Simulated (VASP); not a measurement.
# TaSBr (P4/mmm) in VASP: a series of runs

The runs below take TaSBr through relaxation of cell and atoms, single point, with PBE.

Program: VASP 6.6.1. These are calculated values, not measurements. Logs are shortened: lines on timing, memory, paths and dates and some standing lists are left out, and cuts for length are marked.

## 1. The cell of the first run

The structure is tetragonal, space group P4/mmm (No. 123). The conventional cell has a = 3.218 Å, b = 3.218 Å, c = 8.473 Å, α = 90.00°, β = 90.00°, γ = 90.00°. Within 3.0 Å of Ta (site symmetry 4/mmm) lie 4 S at 2.28 Å. S (site symmetry 4/mmm) has 4 Ta at 2.28 Å within 3.0 Å. Within 4.3 Å of Br (site symmetry 4/mmm) lie 4 Br at 3.22 Å and 2 S at 4.24 Å.

The cell was generated, and may not be a known phase.

## 2. Relaxation of cell and atoms, PBE, collinear spin

File INCAR:

```
PREC     = Accurate       # precision mode
ENCUT    = 500            # plane-wave cutoff, eV
EDIFF    = 1E-7           # SCF threshold, eV
ISMEAR   = 0              # smearing method
SIGMA    = 0.1            # smearing width, eV
LREAL    = False          # projectors in reciprocal space
LASPH    = True           # aspherical terms in the spheres
NELM     = 200            # most SCF steps
ALGO     = Normal         # electronic algorithm
ISIF     = 3              # what is computed and relaxed
LWAVE    = False          # write WAVECAR
LCHARG   = False          # write CHGCAR
ISPIN    = 2              # spin polarisation
MAGMOM   = 1 0 0          # initial moments
LORBIT   = 11             # projections on sites
LMAXMIX  = 4              # l up to which the mixer works
GGA      = PE             # functional
IBRION   = 2              # ionic algorithm
NSW      = 90             # ionic steps
EDIFFG   = -0.04          # ionic threshold
GGA_COMPAT= False        
NELMIN   = 4
```

File KPOINTS:

```
Automatic mesh
0
Gamma
  6 6 2
```

File POSCAR:

```
TaSBr
1.0
    3.2180952000      0.0000000000      0.0000000000
    0.0000000000      3.2180952000      0.0000000000
    0.0000000000      0.0000000000      8.4733181000
Ta S Br
1 1 1
Direct
    0.0000000000      0.0000000000      0.5000000000
    0.5000000000      0.5000000000      0.5000000000
    0.5000000000      0.5000000000      0.0000000000
```

Potentials or basis: VASP PAW PBE potentials, release 64 (Ta_sv_GW, S, Br).

On the command line:

```sh
> cat potpaw_PBE.64/Ta_sv_GW/POTCAR potpaw_PBE.64/S/POTCAR potpaw_PBE.64/Br/POTCAR > POTCAR
> mpirun -np 1 vasp_std > vasp.out
```

OUTCAR:

```text
PREC = Accurate
   ENCUT = 500
   EDIFF = 1E-7
   ISMEAR = 0
   LREAL = False
   LASPH = True
   NELM = 200
   ISIF = 3
   ISPIN = 2
   LORBIT = 11
   GGA = PE
   IBRION = 2
   NSW = 90
   EDIFFG = -0.04
   NELMIN = 4

 ion  position               nearest neighbor table
   1  0.000  0.000  0.500-   2 2.28   2 2.28   2 2.28   2 2.28
   2  0.500  0.500  0.500-   1 2.28   1 2.28   1 2.28   1 2.28
   3  0.500  0.500  0.000-

  LATTYP: Found a simple tetragonal cell.
 ALAT       =     3.2180952000
 C/A-ratio  =     2.6330228205

  Lattice vectors:

 A1 = (   3.2180952000,   0.0000000000,   0.0000000000)
 A2 = (   0.0000000000,   3.2180952000,   0.0000000000)
 A3 = (   0.0000000000,   0.0000000000,   8.4733181000)

Analysis of symmetry for initial positions (statically):
=====================================================================
 Subroutine PRICEL returns:
 Original cell was already a primitive cell.

 Routine SETGRP: Setting up the symmetry group for a
 simple tetragonal supercell.

 Subroutine GETGRP returns: Found 16 space group operations
 (whereof 16 operations were pure point group operations)
 out of a pool of 16 trial point group operations.

The static configuration has the point symmetry D_4h.

Analysis of symmetry for dynamics (positions and initial velocities):
=====================================================================
 Subroutine PRICEL returns:
 Original cell was already a primitive cell.

 Routine SETGRP: Setting up the symmetry group for a
 simple tetragonal supercell.

 Subroutine GETGRP returns: Found 16 space group operations
 (whereof 16 operations were pure point group operations)
 out of a pool of 16 trial point group operations.

The dynamic configuration has the point symmetry D_4h.

Analysis of structural, dynamic, and magnetic symmetry:
=====================================================================
 Subroutine PRICEL returns:
 Original cell was already a primitive cell.

 Routine SETGRP: Setting up the symmetry group for a
 simple tetragonal supercell.

 Subroutine GETGRP returns: Found 16 space group operations
 (whereof 16 operations were pure point group operations)
 out of a pool of 16 trial point group operations.

The overall configuration has the point symmetry D_4h.

 Subroutine INISYM returns: Found 16 space group operations
 (whereof 16 operations are pure point group operations),
 and found     1 'primitive' translations

----------------------------------------------------------------------------------------

                                     Primitive cell

  volume of cell :      87.7508

  direct lattice vectors                    reciprocal lattice vectors
     3.218095200  0.000000000  0.000000000     0.310742827  0.000000000  0.000000000
     0.000000000  3.218095200  0.000000000     0.000000000  0.310742827  0.000000000
     0.000000000  0.000000000  8.473318100     0.000000000  0.000000000  0.118017521

  length of vectors
     3.218095200  3.218095200  8.473318100     0.310742827  0.310742827  0.118017521

  position of ions in fractional coordinates (direct lattice)
     0.000000000  0.000000000  0.500000000
     0.500000000  0.500000000  0.500000000
     0.500000000  0.500000000  0.000000000

  ion indices of the primitive-cell ions
   primitive index   ion index
                 1           1
                 2           2
                 3           3

----------------------------------------------------------------------------------------

 KPOINTS: Automatic mesh

Automatic generation of k-mesh.
 Grid dimensions read from file:
 generate k-points for:    6    6    2

 Generating k-lattice:

  Cartesian coordinates                     Fractional coordinates (reciprocal lattice)
     0.051790471  0.000000000  0.000000000     0.166666667  0.000000000  0.000000000
     0.000000000  0.051790471  0.000000000     0.000000000  0.166666667  0.000000000
     0.000000000  0.000000000  0.059008761     0.000000000  0.000000000  0.500000000

  Length of vectors
     0.051790471  0.051790471  0.059008761

  Shift w.r.t. Gamma in fractional coordinates (k-lattice)
     0.000000000  0.000000000  0.000000000

 Subroutine IBZKPT returns following result:
 ===========================================

 Found     20 irreducible k-points:

 Following reciprocal coordinates:
            Coordinates               Weight
  0.000000  0.000000  0.000000      1.000000
  0.166667  0.000000  0.000000      4.000000
  0.333333  0.000000  0.000000      4.000000
  0.500000  0.000000  0.000000      2.000000
  0.166667  0.166667  0.000000      4.000000
  0.333333  0.166667  0.000000      8.000000
[... 12 lines left out ...]
  0.500000  0.333333  0.500000      4.000000
  0.500000  0.500000  0.500000      1.000000
   k-points           NKPTS =     20   k-points in BZ     NKDIM =     20   number of bands    NBANDS=     18
   number of dos      NEDOS =    301   number of ions     NIONS =      3
   total plane-waves  NPLWV =  36864
   dimension x,y,z NGX =    24 NGY =   24 NGZ =   64
   dimension x,y,z NGXF=    48 NGYF=   48 NGZF=  128
   ions per type =               1   1   1
   NGX,Y,Z   is equivalent  to a cutoff of  12.40, 12.40, 12.56 a.u.
   NGXF,Y,Z  is equivalent  to a cutoff of  24.80, 24.80, 25.11 a.u.
 SYSTEM =  unknown system
   PREC   = accura    normal or accurate (medium, high low for compatibility)
   ISTART =      0    job   : 0-new  1-cont  2-samecut
   ICHARG =      2    charge: 1-file 2-atom 10-const
   ISPIN  =      2    spin polarized calculation?
   LNONCOLLINEAR =      F non collinear calculations
   LSORBIT =      F    spin-orbit coupling
   LASPH  =      T    aspherical Exc in radial PAW
   ENCUT  =  500.0 eV  36.75 Ry    6.06 a.u.   5.87  5.87 15.45*2*pi/ulx,y,z
   NELM   =    200;   NELMIN=  4; NELMDL= -5     # of ELM steps
   EDIFF  = 0.1E-06   stopping-criterion for ELM
   LREAL  =      F    real-space projection
   EDIFFG = -.4E-01   stopping-criterion for IOM
   NSW    =     90    number of steps for IOM
   IBRION =      2    ionic relax: 0-MD 1-quasi-New 2-CG
   NFREE  =      1    steps in history (QN), initial steepest desc. (CG)
   ISIF   =      3    stress and relaxation
   ISYM   =      2    0-nonsym 1-usesym 2-fastsym
   POTIM  = 0.5000    time-step for ionic-motion
   TEBEG  =    0.0;   TEEND  =   0.0 temperature during run
   PSTRESS=    0.0 pullay stress
   NELECT =      26.0000    total number of electrons
   NUPDOWN=      -1.0000    fix difference up-down
   EMIN   =  10.00;   EMAX   =-10.00  energy-range for DOS
   EFERMI =   0.00;   METHOD = LEGACY
   ISMEAR =     0;   SIGMA  =   0.10  broadening in eV -4-tet -1-fermi 0-gaus
   EFERMI_NEDOS =   21; number of points for ismear=-14 and -15
   IALGO  =     38    algorithm
   IMIX   =      4    mixing-type and parameters
     AMIX     =   0.40;   BMIX     =  1.00
     AMIX_MAG =   1.60;   BMIX_MAG =  1.00
  volume/ion in A,a.u.               =      29.25       197.39
  Fermi-wavevector in a.u.,A,eV,Ry     =   1.091396  2.062439 16.206502  1.191144
  Thomas-Fermi vector in A             =   2.227640
   LORBIT       =     11    0 simple, 1 ext, 2 COOP (PROOUT), +10 PAW based schemes
   GGA     = PE    functional components
   LHFCALC =     F    Hartree Fock is set to
   AEXX    =    0.0000 exact exchange contribution
   IVDW    =     0    specifies the selected vdW correction
   LEPSILON=     F    determine dielectric tensor
   LRPA    =     F    only Hartree local field effects (RPA)
 conjugate gradient relaxation of ions
 spin polarized calculation
 Gauss-broadening in eV      SIGMA  =   0.10
  energy-cutoff  :      500.00
  volume of cell :       87.75
 maximum number of plane-waves:      2251
 NGX is ok and might be reduce to    24

--------------------------------------- Ionic step        1  -------------------------------------------

 number of electron      25.9999998 magnetization       1.5239286

 Free energy of the ion-electron system (eV)
  ---------------------------------------------------
  ext. energy  EPLUGINS =         0.00000000
  ---------------------------------------------------
  free energy    TOTEN  =       -18.38590515 eV

  energy without entropy =      -18.37276246  energy(sigma->0) =      -18.37933381

------------------------ aborting loop because EDIFF is reached ----------------------------------------

  FORCE on cell =-STRESS in cart. coord.  units (eV):
  Direction    XX          YY          ZZ          XY          YZ          ZX
  --------------------------------------------------------------------------------------
  -------------------------------------------------------------------------------------
  Total        9.3113383      9.3113383     -1.1511422      0.0000000     -0.0000000      0.0000000
  in kB      170.0088009    170.0088009    -21.0178489      0.0000000     -0.0000000      0.0000000
  external PRESSURE =     106.3332510 kB  Pullay stress =       0.0000000 kB
[... 244 lines left out ...]
  energy  without entropy=      -18.9230497002  energy(sigma->0) =      -18.92686789

--------------------------------------- Ionic step        8  -------------------------------------------

 number of electron      26.0000004 magnetization       1.5019256

 Free energy of the ion-electron system (eV)
  ---------------------------------------------------
  ext. energy  EPLUGINS =         0.00000000
  ---------------------------------------------------
  free energy    TOTEN  =       -18.97957932 eV

  energy without entropy =      -18.96016117  energy(sigma->0) =      -18.96987025

 E-fermi :   3.5519     XC(G=0):  -9.1356

 val. band max:        3.5357976643   @ k =   0.3333   0.3333   0.0000
 cond. band min:       3.5757070384   @ k =   0.0000   0.0000   0.5000
 fundamental gap:      0.0399093741
 Fermi energy:         3.5519006075

 spin component 1

 k-point     1 :       0.0000    0.0000    0.0000
  band No.  band energies     occupation
      1     -65.6296      1.00000
      2     -32.1796      1.00000
      3     -32.1796      1.00000
      4     -32.1290      1.00000
      5     -12.1845      1.00000
      6     -10.4931      1.00000
[... 10 lines left out ...]
     17       3.8816      0.00000
     18       6.6392      0.00000
[... 381 lines left out ...]
      1     -65.6182      1.00000
      2     -32.3396      1.00000
      3     -32.3396      1.00000
      4     -32.0994      1.00000
      5     -11.2107      1.00000
      6      -9.6247      1.00000
[... 10 lines left out ...]
     17       5.9496      0.00000
     18       6.9843      0.00000
 Fermi energy:         3.5519006075

 spin component 2

 k-point     1 :       0.0000    0.0000    0.0000
  band No.  band energies     occupation
      1     -65.2192      1.00000
      2     -31.7414      1.00000
      3     -31.7414      1.00000
      4     -31.2565      1.00000
      5     -12.1198      1.00000
      6     -10.3911      1.00000
[... 10 lines left out ...]
     17       4.7850      0.00000
     18       6.9876      0.00000
[... 427 lines left out ...]
  FREE ENERGIE OF THE ION-ELECTRON SYSTEM (eV)
  ---------------------------------------------------
  free  energy   TOTEN  =       -18.9795793226 eV

  energy  without entropy=      -18.9601611743  energy(sigma->0) =      -18.96987025

 reached required accuracy - stopping structural energy minimisation

 total charge

# of ion       s       p       d       f       tot
--------------------------------------------------
    1        3.106   6.005   2.375   0.058  11.543
    2        1.317   2.481   0.000   0.000   3.798
    3        1.631   3.091   0.008   0.000   4.730
--------------------------------------------------
tot          6.054  11.577   2.382   0.058  20.070

 magnetization (x)

# of ion       s       p       d       f       tot
--------------------------------------------------
    1        0.236  -0.001   0.849   0.003   1.086
    2       -0.001  -0.026   0.000   0.000  -0.027
    3        0.005   0.092   0.001   0.000   0.097
--------------------------------------------------
tot          0.239   0.065   0.849   0.003   1.156
```

It took 4 min on 1 thread of Intel Xeon 6975P-C (Granite Rapids), shared host; peak memory 0.25 GiB.

What came out:

- Free energy: -18.9796 eV
- Relaxed volume: 26.98 Å³/atom
- Relaxed cell: a = 3.394 Å, b = 3.394 Å, c = 7.027 Å, α = 90.00°, β = 90.00°, γ = 90.00°
- Space group after relaxing (to 0.1 Å): P4/mmm (No. 123)
- Energy gained by relaxing: 197.9 meV/atom
- Ionic steps: 8
- Pressure after relaxing: 0.1 GPa
- Net moment: 1.50 μB per cell
- Site moments: Ta +1.09; S -0.03; Br +0.10 μB
- Valence electrons inside the program's atomic spheres: Ta 11.54; S 3.80; Br 4.73

The path:
| step | energy change (eV) | largest force (eV/Å) | pressure (GPa) | volume (Å³) |
| --- | --- | --- | --- | --- |
| 1 | 0.0000 | 0.0000 | 10.63 | 87.75 |
| 2 | 0.3067 | 0.0000 | -7.93 | 113.85 |
| 3 | -0.4685 | 0.0000 | -1.34 | 97.69 |
| 4 | -0.4707 | 0.0000 | -0.87 | 97.11 |
| 5 | -0.4708 | 0.0000 | -0.69 | 96.92 |
| 6 | -0.4900 | 0.0000 | -0.69 | 95.32 |
| 7 | -0.5448 | 0.0000 | -0.63 | 90.53 |
| 8 | -0.5937 | 0.0000 | 0.07 | 80.94 |

Final structure:
```
Ta S Br
1.0
     3.39399    0.00000    0.00000
     0.00000    3.39399    0.00000
     0.00000    0.00000    7.02663
Ta S Br
1 1 1
Direct
  0.00000 0.00000 0.50000
  0.50000 0.50000 0.50000
  0.50000 0.50000 0.00000
```

Caveat: the k points lie up to 0.45 Å⁻¹ apart in the final cell; a cell axis changed by over 15 % at a fixed basis, so the end point is rough; spin-orbit coupling is left out, which moves the levels of the heavy elements; this functional lacks dispersion, which binds layers or chains, so the pressure and a relaxed spacing across them are unreliable.

## 3. Single point, PBE, collinear spin

This run uses another cell than the first one, of 24.09 Å³/atom.

File INCAR:

```
SYSTEM = TaSBr
PREC     = Accurate       ! precision mode
ENCUT    = 500            ! plane-wave cutoff, eV
EDIFF    = 1E-6           ! SCF threshold, eV
ISMEAR   = 0              ! smearing method
SIGMA    = 0.1            ! smearing width, eV
LREAL    = .False.        ! projectors in reciprocal space
LASPH    = .True.         ! aspherical terms in the spheres
NELM     = 200            ! most SCF steps
ALGO     = Normal         ! electronic algorithm
ISIF     = 2              ! what is computed and relaxed
LWAVE    = .False.        ! write WAVECAR
LCHARG   = .False.        ! write CHGCAR
ISPIN    = 2              ! spin polarisation
MAGMOM   = 0.7 0 0.15     ! initial moments
LORBIT   = 11             ! projections on sites
LMAXMIX  = 4              ! l up to which the mixer works
GGA      = PE             ! functional
NBANDS   = 23             ! bands
GGA_COMPAT= .False.
```

File KPOINTS:

```
Automatic mesh
0
Gamma
  14 14 8
  0 0 0
```

File POSCAR:

```
TaSBr
1.0
    3.4080351848      0.0000000000      0.0000000000
    0.0000000000      3.4080351848      0.0000000000
    0.0000000000      0.0000000000      6.2235504929
Ta S Br
1 1 1
Direct
    0.0000000000      0.0000000000      0.5000000000
    0.5000000000      0.5000000000      0.5000000000
    0.5000000000      0.5000000000      0.0000000000
```

Potentials or basis: VASP PAW PBE potentials, release 64 (Ta_pv, S, Br).

On the command line:

```sh
> cat potpaw_PBE.64/Ta_pv/POTCAR potpaw_PBE.64/S/POTCAR potpaw_PBE.64/Br/POTCAR > POTCAR
> mpirun -np 1 vasp_std > vasp.out
```

It took 13 min on 1 thread of Oxide Virtual Turin-like, shared host; peak memory 0.52 GiB.

The run converged. Its results:

```yaml
Free_energy: -16.4976 eV
Pressure: 0.1 GPa
Net_moment: 0.31 μB per cell
Site_moments: Ta +0.28; S -0.02; Br -0.07 μB
Valence_electrons_inside_the_program's_atomic_spheres: Ta 8.73; S 3.76; Br 4.79
```

Stress tensor (GPa, compression positive):
```
 0.14  0.00  0.00
 0.00  0.14  0.00
 0.00  0.00 -0.01
```

Levels at points of the mesh, in eV from the Fermi level:
Spin up:
| k point | band 9 | band 10 | band 11 | band 12 | band 13 | band 14 | band 15 | band 16 |
| --- | --- | --- | --- | --- | --- | --- | --- | --- |
| (0.00, 0.00, 0.00) | -3.39 | -0.90 | -0.89 | -0.56 | -0.21 | -0.21 | 0.26 | 0.26 |
| (0.50, 0.00, 0.00) | -3.61 | -0.71 | 0.15 | 0.35 | 0.80 | 1.54 | 2.09 | 2.42 |
| (0.50, 0.50, 0.00) | -2.59 | -2.59 | -1.73 | -1.73 | -0.03 | 0.17 | 1.22 | 2.39 |
| (0.00, 0.00, 0.50) | -3.37 | -3.37 | -0.89 | -0.56 | -0.56 | 0.63 | 0.63 | 0.66 |
| (0.50, 0.00, 0.50) | -3.59 | -2.09 | -0.46 | 0.11 | 0.80 | 1.52 | 2.28 | 3.74 |
| (0.50, 0.50, 0.50) | -3.14 | -3.14 | -1.56 | -1.03 | -1.03 | 0.15 | 1.30 | 2.39 |
Spin down:
| k point | band 8 | band 9 | band 10 | band 11 | band 12 | band 13 | band 14 | band 15 | band 16 | band 17 |
| --- | --- | --- | --- | --- | --- | --- | --- | --- | --- | --- |
| (0.00, 0.00, 0.00) | -3.39 | -3.39 | -0.78 | -0.62 | -0.31 | -0.30 | -0.30 | 0.53 | 0.53 | 2.94 |
| (0.50, 0.00, 0.00) | -5.82 | -3.61 | -0.74 | 0.06 | 0.93 | 1.10 | 1.68 | 2.32 | 2.59 | 4.56 |
| (0.50, 0.50, 0.00) | -4.31 | -2.66 | -2.66 | -1.50 | -1.50 | 0.11 | 0.63 | 1.36 | 2.53 | 3.31 |
| (0.00, 0.00, 0.50) | -3.36 | -3.36 | -3.33 | -0.78 | -0.56 | -0.56 | 0.82 | 0.82 | 1.15 | 3.04 |
| (0.50, 0.00, 0.50) | -4.99 | -3.63 | -2.15 | 0.02 | 0.17 | 1.09 | 1.65 | 2.46 | 3.95 | 4.78 |
| (0.50, 0.50, 0.50) | -3.22 | -3.14 | -3.14 | -1.63 | -0.87 | -0.87 | 0.79 | 1.49 | 2.53 | 3.49 |

Caveat: a moment this small can come from the mesh or the smearing; spin-orbit coupling is left out, which moves the levels of the heavy elements; this functional lacks dispersion, which binds layers or chains, so the pressure and a relaxed spacing across them are unreliable.
